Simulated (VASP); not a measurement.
# CdTe2Pb3 (P-3m1) in VASP: single point with PBE

Aim: the single point of CdTe2Pb3 with PBE.

All numbers are computed with VASP 6.6.1; they aren't measurements. Logs are shortened: lines on timing, memory, paths and dates and some standing lists are left out, and cuts for length are marked.

**1. The cell of the first run**

Symmetry: P-3m1, No. 164, trigonal system. The conventional cell has a = 4.379 Å, b = 4.379 Å, c = 12.146 Å, α = 90.00°, β = 90.00°, γ = 120.00°. Cd (site symmetry -3m) has 6 Pb at 3.23 Å within 4.2 Å. Te (site symmetry 3m) has 6 Pb at 3.24 to 3.25 Å and 6 Te at 4.38 Å within 4.4 Å. Pb (site symmetry 3m) has 3 Cd at 3.23 Å and 3 Te at 3.24 Å within 4.2 Å. Pb (site symmetry -3m) has 6 Te at 3.25 Å and 6 Pb at 4.38 Å within 4.4 Å.

The cell was generated, and may not be a known phase.

**2. Single point, PBE**

Input file INCAR:

```
  PREC = Accurate
  ENCUT = 500
  EDIFF = 1E-6
  ISMEAR = 0
  SIGMA = 0.2
  LREAL = F
  LASPH = T
  NELM = 120
  ALGO = Normal
  ISIF = 2
  LWAVE = F
  LCHARG = F
  GGA = PE
  NBANDS = 42
  GGA_COMPAT = F
```

Input file KPOINTS:

```
regular mesh
0
Gamma
  4 4 2
```

Input file POSCAR:

```
CdTe2Pb3
1.0
    4.3788108554      0.0000000028      0.0000000000
   -2.1894054302      3.7921614378      0.0000000000
    0.0000000000      0.0000000000     12.1462528949
Cd Te Pb
1 2 3
Direct
    0.0000000000      0.0000000000      0.0000000000
    0.3333333333      0.6666666667      0.6683484966
    0.6666666667      0.3333333333      0.3316515034
    0.3333333333      0.6666666667      0.1652750980
    0.6666666667      0.3333333333      0.8347249020
    0.0000000000      0.0000000000      0.5000000000
```

Potentials or basis: VASP PAW PBE potentials, release 64 (Cd, Te, Pb_d).

The run is started by

```
$ cat potpaw_PBE.64/Cd/POTCAR potpaw_PBE.64/Te/POTCAR potpaw_PBE.64/Pb_d/POTCAR > POTCAR
$ mpirun -np 1 vasp_std > vasp.out
```

OUTCAR:

```text
PREC = Accurate
   ENCUT = 500
   EDIFF = 1E-6
   ISMEAR = 0
   LREAL = F
   LASPH = T
   NELM = 120
   ISIF = 2
   GGA = PE

 ion  position               nearest neighbor table
   1  0.000  0.000  0.000-   4 3.23   5 3.23   5 3.23   4 3.23   5 3.23   4 3.23
   2  0.333  0.667  0.668-   5 3.24   5 3.24   5 3.24   6 3.25   6 3.25   6 3.25
   3  0.667  0.333  0.332-   4 3.24   4 3.24   4 3.24   6 3.25   6 3.25   6 3.25
   4  0.333  0.667  0.165-   1 3.23   1 3.23   1 3.23   3 3.24   3 3.24   3 3.24
   5  0.667  0.333  0.835-   1 3.23   1 3.23   1 3.23   2 3.24   2 3.24   2 3.24
   6  0.000  0.000  0.500-   2 3.25   3 3.25   3 3.25   2 3.25   3 3.25   2 3.25

  LATTYP: Found a hexagonal cell.
 ALAT       =     4.3788108554
 C/A-ratio  =     2.7738701890

  Lattice vectors:

 A1 = (   4.3788108554,   0.0000000028,   0.0000000000)
 A2 = (  -2.1894054302,   3.7921614378,   0.0000000000)
 A3 = (   0.0000000000,   0.0000000000,  12.1462528949)

Analysis of symmetry for initial positions (statically):
=====================================================================
 Subroutine PRICEL returns:
 Original cell was already a primitive cell.

 Routine SETGRP: Setting up the symmetry group for a
 hexagonal supercell.

 Subroutine GETGRP returns: Found 12 space group operations
 (whereof 12 operations were pure point group operations)
 out of a pool of 24 trial point group operations.

The static configuration has the point symmetry D_3d.

Analysis of symmetry for dynamics (positions and initial velocities):
=====================================================================
 Subroutine PRICEL returns:
 Original cell was already a primitive cell.

 Routine SETGRP: Setting up the symmetry group for a
 hexagonal supercell.

 Subroutine GETGRP returns: Found 12 space group operations
 (whereof 12 operations were pure point group operations)
 out of a pool of 24 trial point group operations.

The dynamic configuration has the point symmetry D_3d.

 Subroutine INISYM returns: Found 12 space group operations
 (whereof 12 operations are pure point group operations),
 and found     1 'primitive' translations

----------------------------------------------------------------------------------------

                                     Primitive cell

  volume of cell :     201.6904

  direct lattice vectors                    reciprocal lattice vectors
     4.378810855  0.000000003  0.000000000     0.228372504  0.131850927  0.000000000
    -2.189405430  3.792161438  0.000000000    -0.000000000  0.263701853  0.000000000
     0.000000000  0.000000000 12.146252895     0.000000000  0.000000000  0.082329918

  length of vectors
     4.378810855  4.378810855 12.146252895     0.263701853  0.263701853  0.082329918

  position of ions in fractional coordinates (direct lattice)
     0.000000000  0.000000000  0.000000000
     0.333333333  0.666666667  0.668348497
     0.666666667  0.333333333  0.331651503
     0.333333333  0.666666667  0.165275098
     0.666666667  0.333333333  0.834724902
     0.000000000  0.000000000  0.500000000

  ion indices of the primitive-cell ions
   primitive index   ion index
                 1           1
                 2           2
                 3           3
                 4           4
                 5           5
                 6           6

----------------------------------------------------------------------------------------

 KPOINTS: regular mesh

Automatic generation of k-mesh.
 Grid dimensions read from file:
 generate k-points for:    4    4    2

 Generating k-lattice:

  Cartesian coordinates                     Fractional coordinates (reciprocal lattice)
     0.057093126  0.032962732  0.000000000     0.250000000  0.000000000  0.000000000
    -0.000000000  0.065925463  0.000000000     0.000000000  0.250000000  0.000000000
     0.000000000  0.000000000  0.041164959     0.000000000  0.000000000  0.500000000

  Length of vectors
     0.065925463  0.065925463  0.041164959

  Shift w.r.t. Gamma in fractional coordinates (k-lattice)
     0.000000000  0.000000000  0.000000000

 Subroutine IBZKPT returns following result:
 ===========================================

 Found      8 irreducible k-points:

 Following reciprocal coordinates:
            Coordinates               Weight
  0.000000  0.000000  0.000000      1.000000
  0.250000  0.000000  0.000000      6.000000
  0.500000  0.000000  0.000000      3.000000
  0.250000  0.250000  0.000000      6.000000
  0.000000  0.000000  0.500000      1.000000
  0.250000  0.000000  0.500000      6.000000
  0.500000  0.000000  0.500000      3.000000
  0.250000  0.250000  0.500000      6.000000
   k-points           NKPTS =      8   k-points in BZ     NKDIM =      8   number of bands    NBANDS=     42
   number of dos      NEDOS =    301   number of ions     NIONS =      6
   total plane-waves  NPLWV =  92160
   dimension x,y,z NGX =    32 NGY =   32 NGZ =   90
   dimension x,y,z NGXF=    64 NGYF=   64 NGZF=  180
   ions per type =               1   2   3
   NGX,Y,Z   is equivalent  to a cutoff of  12.15, 12.15, 12.32 a.u.
   NGXF,Y,Z  is equivalent  to a cutoff of  24.30, 24.30, 24.64 a.u.
 SYSTEM =  unknown system
   PREC   = accura    normal or accurate (medium, high low for compatibility)
   ISTART =      0    job   : 0-new  1-cont  2-samecut
   ICHARG =      2    charge: 1-file 2-atom 10-const
   ISPIN  =      1    spin polarized calculation?
   LNONCOLLINEAR =      F non collinear calculations
   LSORBIT =      F    spin-orbit coupling
   LASPH  =      T    aspherical Exc in radial PAW
   ENCUT  =  500.0 eV  36.75 Ry    6.06 a.u.   7.98  7.98 22.15*2*pi/ulx,y,z
   NELM   =    120;   NELMIN=  2; NELMDL= -5     # of ELM steps
   EDIFF  = 0.1E-05   stopping-criterion for ELM
   LREAL  =      F    real-space projection
   EDIFFG = 0.1E-04   stopping-criterion for IOM
   NSW    =      0    number of steps for IOM
   IBRION =     -1    ionic relax: 0-MD 1-quasi-New 2-CG
   NFREE  =      0    steps in history (QN), initial steepest desc. (CG)
   ISIF   =      2    stress and relaxation
   ISYM   =      2    0-nonsym 1-usesym 2-fastsym
   POTIM  = 0.5000    time-step for ionic-motion
   TEBEG  =    0.0;   TEEND  =   0.0 temperature during run
   PSTRESS=    0.0 pullay stress
   NELECT =      66.0000    total number of electrons
   NUPDOWN=      -1.0000    fix difference up-down
   EMIN   =  10.00;   EMAX   =-10.00  energy-range for DOS
   EFERMI =   0.00;   METHOD = LEGACY
   ISMEAR =     0;   SIGMA  =   0.20  broadening in eV -4-tet -1-fermi 0-gaus
   EFERMI_NEDOS =   21; number of points for ismear=-14 and -15
   IALGO  =     38    algorithm
   IMIX   =      4    mixing-type and parameters
     AMIX     =   0.40;   BMIX     =  1.00
     AMIX_MAG =   1.60;   BMIX_MAG =  1.00
  volume/ion in A,a.u.               =      33.62       226.85
  Fermi-wavevector in a.u.,A,eV,Ry     =   1.128135  2.131866 17.315976  1.272688
  Thomas-Fermi vector in A             =   2.264824
   LORBIT       =      0    0 simple, 1 ext, 2 COOP (PROOUT), +10 PAW based schemes
   GGA     = PE    functional components
   LHFCALC =     F    Hartree Fock is set to
   AEXX    =    0.0000 exact exchange contribution
   IVDW    =     0    specifies the selected vdW correction
   LEPSILON=     F    determine dielectric tensor
   LRPA    =     F    only Hartree local field effects (RPA)
 non-spin polarized calculation
 Gauss-broadening in eV      SIGMA  =   0.20
  energy-cutoff  :      500.00
  volume of cell :      201.69
 maximum number of plane-waves:      5142
 NGX is ok and might be reduce to    32
   NGX = 15   NGY = 15   NGZ = 45

 number of electron      66.0000001 magnetization

 Free energy of the ion-electron system (eV)
  ---------------------------------------------------
  ext. energy  EPLUGINS =         0.00000000
  ---------------------------------------------------
  free energy    TOTEN  =       -18.50289951 eV

  energy without entropy =      -18.43059804  energy(sigma->0) =      -18.46674877

 E-fermi :   5.1469     XC(G=0):  -9.3062

 val. band max:        5.0234306417   @ k =   0.5000   0.0000   0.0000
 cond. band min:       5.2071598772   @ k =   0.2500   0.2500   0.0000
 fundamental gap:      0.1837292355
 Fermi energy:         5.1469385369

 k-point     1 :       0.0000    0.0000    0.0000
  band No.  band energies     occupation
      1     -11.9707      2.00000
      2     -11.9707      2.00000
      3     -11.9550      2.00000
      4     -11.9550      2.00000
      5     -11.9530      2.00000
      6     -11.9530      2.00000
[... 34 lines left out ...]
     41       8.7970      0.00000
     42      10.2091      0.00000

 k-point     2 :       0.2500    0.0000    0.0000
  band No.  band energies     occupation
      1     -11.9838      2.00000
      2     -11.9657      2.00000
      3     -11.9624      2.00000
      4     -11.9569      2.00000
      5     -11.9498      2.00000
      6     -11.9455      2.00000
[... 34 lines left out ...]
     41       9.4842      0.00000
     42       9.5628      0.00000

 k-point     3 :       0.5000    0.0000    0.0000
  band No.  band energies     occupation
      1     -12.0023      2.00000
      2     -11.9743      2.00000
      3     -11.9739      2.00000
      4     -11.9513      2.00000
      5     -11.9505      2.00000
      6     -11.9469      2.00000
[... 34 lines left out ...]
     41       8.3710      0.00000
     42       8.8033      0.00000

 k-point     4 :       0.2500    0.2500    0.0000
  band No.  band energies     occupation
      1     -11.9884      2.00000
      2     -11.9766      2.00000
      3     -11.9619      2.00000
      4     -11.9566      2.00000
      5     -11.9525      2.00000
      6     -11.9485      2.00000
[... 34 lines left out ...]
     41       9.5032      0.00000
     42      10.5798      0.00000

 k-point     5 :       0.0000    0.0000    0.5000
  band No.  band energies     occupation
      1     -11.9706      2.00000
      2     -11.9706      2.00000
      3     -11.9559      2.00000
      4     -11.9559      2.00000
      5     -11.9524      2.00000
      6     -11.9524      2.00000
[... 34 lines left out ...]
     41       9.7492      0.00000
     42       9.8304      0.00000

 k-point     6 :       0.2500    0.0000    0.5000
  band No.  band energies     occupation
      1     -11.9837      2.00000
      2     -11.9654      2.00000
      3     -11.9628      2.00000
      4     -11.9573      2.00000
      5     -11.9489      2.00000
      6     -11.9459      2.00000
[... 34 lines left out ...]
     41       8.9120      0.00000
     42       9.5535      0.00000

 k-point     7 :       0.5000    0.0000    0.5000
  band No.  band energies     occupation
      1     -12.0005      2.00000
      2     -11.9805      2.00000
      3     -11.9697      2.00000
      4     -11.9521      2.00000
      5     -11.9489      2.00000
      6     -11.9457      2.00000
[... 34 lines left out ...]
     41       9.3374      0.00000
     42       9.8063      0.00000

 k-point     8 :       0.2500    0.2500    0.5000
  band No.  band energies     occupation
      1     -11.9890      2.00000
      2     -11.9736      2.00000
      3     -11.9658      2.00000
      4     -11.9543      2.00000
      5     -11.9532      2.00000
      6     -11.9483      2.00000
[... 34 lines left out ...]
     41       9.3277      0.00000
     42      10.7002      0.00000

------------------------ aborting loop because EDIFF is reached ----------------------------------------

  FORCE on cell =-STRESS in cart. coord.  units (eV):
  Direction    XX          YY          ZZ          XY          YZ          ZX
  --------------------------------------------------------------------------------------
  -------------------------------------------------------------------------------------
  Total       -0.0287277     -0.0287277     -0.0239997      0.0000000     -0.0000000      0.0000000
  in kB       -0.2282055     -0.2282055     -0.1906472      0.0000000     -0.0000000      0.0000000
  external PRESSURE =      -0.2156861 kB  Pullay stress =       0.0000000 kB

 VOLUME and BASIS-vectors are now :
 -----------------------------------------------------------------------------
  energy-cutoff  :      500.00
  volume of cell :      201.69
      direct lattice vectors                 reciprocal lattice vectors
     4.378810855  0.000000003  0.000000000     0.228372504  0.131850927  0.000000000
    -2.189405430  3.792161438  0.000000000    -0.000000000  0.263701853  0.000000000
     0.000000000  0.000000000 12.146252895     0.000000000  0.000000000  0.082329918

 POSITION                                       TOTAL-FORCE (eV/Angst)
 -----------------------------------------------------------------------------------
      0.00000      0.00000      0.00000         0.000000      0.000000      0.000000
     -0.00000      2.52811      8.11793        -0.000000      0.000000     -0.007175
      2.18941      1.26405      4.02832         0.000000     -0.000000      0.007175
     -0.00000      2.52811      2.00747        -0.000000      0.000000     -0.006527
      2.18941      1.26405     10.13878         0.000000     -0.000000      0.006527
      0.00000      0.00000      6.07313         0.000000      0.000000      0.000000
 -----------------------------------------------------------------------------------
    total drift:                               -0.000000     -0.000000      0.000000

  FREE ENERGIE OF THE ION-ELECTRON SYSTEM (eV)
  ---------------------------------------------------
  free  energy   TOTEN  =       -18.5028995072 eV

  energy  without entropy=      -18.4305980424  energy(sigma->0) =      -18.46674877
```

Run time: 58 s. Hardware: 1 thread of Intel Xeon 8481C, shared host; peak memory 0.32 GiB.

Results:

| Property | Result |
| --- | --- |
| Free energy | -18.5029 eV |
| Pressure | 0.0 GPa |
| Largest force | 0.007 eV/Å |
| Band gap on the k mesh | zero (bands 33 and 34 overlap by 2.03 eV) |

Forces in eV/Å, atoms in the order of the input:
```
Cd   0.000  0.000  0.000
Te   0.000  0.000 -0.007
Te   0.000  0.000  0.007
Pb   0.000  0.000 -0.007
Pb   0.000  0.000  0.007
Pb   0.000  0.000  0.000
```

Caveat: the k points lie up to 0.41 Å⁻¹ apart, too coarse for converged energies and pressures of a metal; spin-orbit coupling is left out, which moves the levels of the heavy elements.

The gap in the log of VASP goes by the Fermi energy; the results here count the filled bands.